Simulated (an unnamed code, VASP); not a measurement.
# One calculation of Cu3C, two programs

```
Cu C
1.0
    -0.00026    3.83836   -0.00046
     0.00154   -0.00049    3.83923
     7.67882   -0.00055    0.00297
Cu C
6 2
Direct
  0.00042 0.99970 0.25001
  0.99963 0.00028 0.75001
  0.49989 0.00018 0.00030
  0.50006 0.99991 0.49972
  0.99987 0.50017 0.99989
  0.00018 0.49981 0.50008
  0.99987 0.00018 0.99999
  0.00008 0.99977 0.50001
```

Change from the starting cell: cell x2, atoms moved at random (sigma 0.15 Å) and cell strained at random (1.5 %), then relaxed without symmetry.

Alike in both runs: functional PBE; k mesh 6 × 6 × 4; occupations gaussian, width 0.2 eV; no spin polarisation.

The unnamed code relaxed the structure, and its values are those at the end. VASP's run is a single point on that final structure, the one shown.

|  | VASP | unnamed code |
| --- | --- | --- |
| version | VASP 6.6.1 | unnamed code |
| potentials or method | VASP PAW PBE potentials, release 64 (Cu, C), cutoff 520 eV | scalar-relativistic, plane waves, PAW |
| valence electrons in the cell | 74 | 122 |

|  | VASP | unnamed code | unnamed code less VASP |
| --- | --- | --- | --- |
| gap on the k mesh at the Fermi level (eV) | none | none | - |
| pressure (GPa) | 0.4 | 0.0 | -0.45 |

A gap of «none» marks a metal or a gap that the smearing closes. With one functional, cell and mesh, what is left measures potentials, basis and numerics. VASP's potentials hold 74 valence electrons a cell and the unnamed code's 122, so a difference there can come from the potentials and not from the codes.

How long it took:

- unnamed code: 9.2 min of wall time on 1 thread of an Arm Neoverse V1, started by `dft run input.yaml --threads 1 --pin off --max-ram 2560MiB --backend cpu --events-out ev --progress --plain --runs-dir out`.

Each run was timed once on a host shared with other jobs, which can slow it. The unnamed code's time covers its whole relaxation, of 6 steps. The unnamed code was a development build. These times show the scale of the cost.
